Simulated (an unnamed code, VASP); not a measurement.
## In: VASP beside the unnamed code

```xyz
2
Lattice="3.3355 0.0000 0.0000 -1.6677 2.8886 0.0000 0.0000 0.0000 5.5091" Properties=species:S:1:pos:R:3 pbc="T T T"
In    1.6677    0.9629    4.1319
In    0.0000    1.9257    1.3773
```

Alike in both runs: task single point; functional r2SCAN; k mesh 9 × 9 × 5; occupations fermi-dirac, width 0.05 eV; no spin polarisation.

|  | VASP | unnamed code |
| --- | --- | --- |
| version | VASP 6.6.1 | unnamed code |
| potentials or method | VASP PAW PBE potentials, release 64 (In_d) | unnamed-code PAW |
| plane-wave cutoff (eV) | 520 | 500 |
| valence electrons in the cell | 26 | 26 |

The unnamed code gave:

| Property | Result |
| --- | --- |
| gap on the k mesh at the Fermi level (eV) | none |
| pressure (GPa) | -0.3 |
| traceless stress, the component that is largest in VASP (GPa) | -0.37 |

Task: What did VASP give for the same quantities?

Result: gap on the k mesh at the Fermi level (eV): none; pressure (GPa): -0.2; traceless stress, the component that is largest in VASP (GPa): -0.36.

VASP's potentials were made for PBE, not for r2SCAN. A gap of «none» marks a metal or a gap that the smearing closes.

How long it took:

- unnamed code: 4.1 s of wall time on 2 threads of an Arm Neoverse V1, started by `dft run input.yaml --threads 2 --pin off --max-ram 5632MiB --backend cpu --events-out ev --progress --plain --runs-dir out`.

Each run was timed once on a shared host, so it is rough. A run may also have computed things that aren't shown. The unnamed code was a development build.
